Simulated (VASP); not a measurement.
ReB3, 8 atoms in the cell. The structure is hexagonal, space group P6_3/mmc (No. 194). Conventional cell: a = 4.620 Å, b = 4.620 Å, c = 3.708 Å, α = 90.00°, β = 90.00°, γ = 120.00°. Within 3.0 Å of Re (site symmetry -6m2) lie 12 B at 2.28 to 2.31 Å. B (site symmetry mm2) has 4 Re at 2.28 to 2.31 Å and 8 B at 2.29 to 2.31 Å within 3.0 Å. 

- Program: VASP 6.6.1
- Task: single point
- Functional: PBE
- Potentials or basis: VASP PAW PBE potentials, release 64 (Re, B)
- Cutoff: 600 eV
- k mesh: 6 × 6 × 6
- Occupations: gaussian, width 0.1 eV
- Spin: no spin polarisation
- Dipole correction: no
- Further INCAR settings: ALGO = Normal; EDIFF = 1e-06; NBANDS = 26

Potentials or basis: VASP PAW PBE potentials, release 64 (Re, B).

Run with:

```bash
$ cat potpaw_PBE.64/Re/POTCAR potpaw_PBE.64/B/POTCAR > POTCAR
$ mpirun -np 1 vasp_std > vasp.out
```

Hardware: 1 thread of Intel Xeon 8481C, with other jobs on the host.

How long does it take, and how much memory?

It took 110 s on 1 thread of Intel Xeon 8481C, on a shared host, peak memory 0.23 GiB. Counts: scf iterations 13, k points 28.
